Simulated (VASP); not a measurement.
Write the native input for VASP 6.6.1 that does the following.

```
Task                   : single point
Functional             : r2SCAN
Potentials or basis    : VASP PAW PBE potentials, release 64 (W_sv, Se)
Cutoff                 : 520 eV
k mesh                 : 12 × 12 × 2
Occupations            : gaussian, width 0.05 eV
Spin                   : no spin polarisation
Dipole correction      : no
Further INCAR settings : ALGO = Normal; EDIFF = 1e-07; NBANDS = 20
```

System: WSe2, a slab with vacuum.

```
CELL_PARAMETERS angstrom
3.31436 0.00000 0.00000
-1.65718 2.87032 0.00000
0.00000 0.00000 16.65868
ATOMIC_POSITIONS crystal
W 0.98273 0.02181 0.00764
Se 0.42724 0.67037 0.09266
Se 0.25670 0.64115 0.89969
```

This cell differs from its parent crystal: atoms moved at random.

The input as run:

POSCAR

```
WSe2
1.0
    3.3143636123      0.0000000000      0.0000000000
   -1.6571818062      2.8703230856      0.0000000000
    0.0000000000      0.0000000000     16.6586762063
W Se
1 2
Direct
   -0.0172664377      0.0218115694      0.0076411029
    0.4272358012      0.6703702212      0.0926643611
    0.2566973032      0.6411515427      0.8996945361
```

INCAR.step1

```
SYSTEM = WSe2
ALGO = Normal ; EDIFF = 1E-4
ENCUT = 520 ; GGA = PE
ISMEAR = 0 ; LASPH = .True.
LCHARG = .False. ; LREAL = .False.
LWAVE = .True. ; NBANDS = 20
NELM = 100 ; PREC = Accurate
SIGMA = 0.05
```

INCAR.step2

```
SYSTEM = WSe2
ALGO = Normal ; EDIFF = 1E-7
ENCUT = 520 ; ISIF = 2
ISMEAR = 0 ; ISTART = 1
LASPH = .True. ; LCHARG = .False.
LMIXTAU = .True. ; LREAL = .False.
LWAVE = .False. ; METAGGA = R2SCAN
NBANDS = 20 ; NELM = 100
PREC = Accurate ; SIGMA = 0.05
```

KPOINTS

```
k-points
0
Gamma
  12 12 2
  0 0 0
```

Potentials or basis: VASP PAW PBE potentials, release 64 (W_sv, Se).

Launch:

```console
$ cat potpaw_PBE.64/W_sv/POTCAR potpaw_PBE.64/Se/POTCAR > POTCAR
$ cp INCAR.step1 INCAR
$ mpirun -np 1 vasp_std > vasp.out
$ cp INCAR.step2 INCAR
$ mpirun -np 1 vasp_std > vasp.out
```

It gave:

```yaml
Largest_force: 10.026 eV/Å
Band_gap_on_the_k_mesh: 0.89 eV (least direct gap 1.26 eV)
```

Caveat: the cell differs from its parent crystal (atoms moved at random); there is no dipole correction, which matters where the two faces differ; the PAW data sets were made with another functional, which shifts forces and pressure a little; spin-orbit coupling is left out, which moves the levels of the heavy elements.

Wall time 35 min on 1 thread of Intel(R) Xeon(R) Platinum 8259CL CPU @ 2.50GHz (Skylake/Cascade Lake) (shared host), peak memory 0.65 GiB.
